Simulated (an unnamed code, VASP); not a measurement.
## SnGeO2 in VASP and in the unnamed code

```
CELL_PARAMETERS angstrom
3.74676 0.00000 0.00000
0.00000 3.74676 0.00000
0.00000 0.00000 4.78491
ATOMIC_POSITIONS crystal
Sn 0.50000 0.50000 0.24171
Ge 0.00000 0.00000 0.78188
O 0.00000 0.50000 0.98820
O 0.50000 0.00000 0.98820
```

Alike in both runs: task relaxation of cell and atoms; functional PBE; k mesh 8 × 8 × 6; occupations gaussian, width 0.02 eV; no spin polarisation.

|  | VASP | unnamed code |
| --- | --- | --- |
| version | VASP 6.6.1 | unnamed code |
| potentials or method | VASP PAW PBE potentials, release 64 (Sn_d, Ge_d, O), cutoff 600 eV | scalar-relativistic, plane waves, PAW |
| valence electrons in the cell | 40 | 40 |

```csv
,VASP,unnamed code,unnamed code less VASP
"gap on the k mesh at the Fermi level, each at its own relaxed structure (eV)",0.96,1.00,+0.034
relaxed volume (Å³/atom),16.83,16.89,+0.058
relaxed cell length with the largest relative difference (Å),4.788,4.807,+0.0188
```

Time and hardware:

- unnamed code: 21 s of wall time on 1 thread of an Intel Xeon 6975P-C (Granite Rapids), started by `dft run input.yaml --threads 1 --pin off --max-ram 2560MiB --backend cpu --events-out ev --progress --plain --runs-dir out`.

Each time is that of a single run on a host shared with other jobs, which can slow it. The unnamed code's time covers its whole relaxation, of 4 steps. The unnamed code was a development build. These times show the scale of the cost.
